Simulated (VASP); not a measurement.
Input of a VASP 6.6.1 run:

Contents of POSCAR:

```
Gd
1.0
    0.0000000000      2.5851033483      2.5851033483
    2.5851033483      0.0000000000      2.5851033483
    2.5851033483      2.5851033483      0.0000000000
Gd
1
Direct
    0.0000000000      0.0000000000      0.0000000000
```

The input INCAR.step1:

```
PREC = Accurate ; ENCUT = 800
ISMEAR = 0 ; SIGMA = 0.05
LREAL = False ; LASPH = True
NELM = 300 ; NBANDS = 15
GGA = PE ; ALGO = All
EDIFF = 1E-5 ; LWAVE = True
LCHARG = False ; GGA_COMPAT = False
LMAXMIX = 6 ; ISEARCH = 1
KPAR = 4
```

Contents of INCAR.step2:

```
PREC = Accurate ; ENCUT = 800
EDIFF = 1E-6 ; ISMEAR = 0
SIGMA = 0.05 ; LREAL = False
LASPH = True ; NELM = 300
ALGO = All ; ISIF = 2
LWAVE = False ; LCHARG = False
METAGGA = R2SCAN ; LMIXTAU = True
NBANDS = 15 ; ISTART = 1
GGA_COMPAT = False ; LMAXMIX = 6
ISEARCH = 1 ; KPAR = 4
```

KPOINTS

```
regular mesh
0
Gamma
  16 16 16
```

Potentials or basis: VASP PAW PBE potentials, release 64 (Gd).

Launch:

```sh
$ cat potpaw_PBE.64/Gd/POTCAR > POTCAR
$ cp INCAR.step1 INCAR
$ mpirun -np 4 vasp_std > vasp.out
$ cp INCAR.step2 INCAR
$ mpirun -np 4 vasp_std > vasp.out
```

Question: Predict the band gap on the k mesh.

Answer: Zero (bands 9 and 10 overlap by 0.05 eV).

Question: Predict the pressure.

Answer: -1.8 GPa.

Caveat: the PAW data sets were made with another functional, which shifts forces and pressure a little; spin-orbit coupling is left out, which moves the levels of the heavy elements; the run has no spin polarisation; semilocal functionals describe open f shells poorly, which spoils levels, moments and volumes. Spin polarisation is off, so any magnetic state and its effect on volume and gap are missing.

Cost: the r2SCAN single point behind this took 6.7 min on 4 MPI ranks of AMD EPYC 9R45 (Zen 5). The host was shared with other jobs.
